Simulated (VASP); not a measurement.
Write the native input for VASP 6.6.1 that does the following.

* Task: relaxation of cell and atoms
* Functional: PBE
* Potentials or basis: VASP PAW PBE potentials, release 64 (Tl_d, Br)
* Cutoff: 500 eV
* k mesh: 7 × 7 × 7
* Occupations: fermi-dirac, width 0.05 eV
* Spin: no spin polarisation
* Target pressure: 2 GPa
* Dipole correction: no
* Further INCAR settings: ALGO = Normal; EDIFF = 1e-07; IBRION = 2; EDIFFG = -0.01; NSW = 80; ISIF = 3

The structure of TlBr lies in POSCAR:

```
TlBr
1.0
    3.9800000000      0.0000000000      0.0000000000
    0.0000000000      3.9800000000      0.0000000000
    0.0000000000      0.0000000000      3.9800000000
Tl Br
1 1
Direct
    0.0000000000      0.0000000000      0.0000000000
    0.5000000000      0.5000000000      0.5000000000
```

These files were run (other wordings do the same):

INCAR

```
SYSTEM = TlBr
ALGO = Normal
EDIFF = 1E-7
EDIFFG = -0.01
ENCUT = 500
GGA = PE
GGA_COMPAT = .FALSE.
IBRION = 2
ISIF = 3
ISMEAR = -1
LASPH = .TRUE.
LCHARG = .FALSE.
LREAL = .FALSE.
LWAVE = .FALSE.
NELM = 120
NELMIN = 4
NSW = 80
PREC = Accurate
PSTRESS = 20.0
SIGMA = 0.05
```

KPOINTS

```
k-points
0
G
  7 7 7
  0 0 0
```

Potentials or basis: VASP PAW PBE potentials, release 64 (Tl_d, Br).

Command:

```console
$ cat potpaw_PBE.64/Tl_d/POTCAR potpaw_PBE.64/Br/POTCAR > POTCAR
$ mpirun -np 1 vasp_std > vasp.out
```

It gave:

| Property | Result |
| --- | --- |
| Relaxed volume | 30.62 Å³/atom |
| Relaxed cell | a = 3.942 Å, b = 3.942 Å, c = 3.942 Å, α = 90.00°, β = 90.00°, γ = 90.00° |
| Space group after relaxing (to 0.1 Å) | Pm-3m (No. 221) |
| Energy change on relaxing (the run minimises the enthalpy) | +8.9 meV/atom |
| Ionic steps | 3 |
| Pressure after relaxing | 2.0 GPa |
| Band gap on the k mesh | 2.26 eV |

Caveat: the cell is relaxed towards a set pressure, so the run minimises the enthalpy, not the energy; spin-orbit coupling is left out, which moves the levels of the heavy elements; an odd mesh through Γ misses points on the zone boundary, where band edges can lie.

Run time: 83 s on 1 thread of Intel Xeon 8259CL (shared host), peak memory 0.15 GiB.
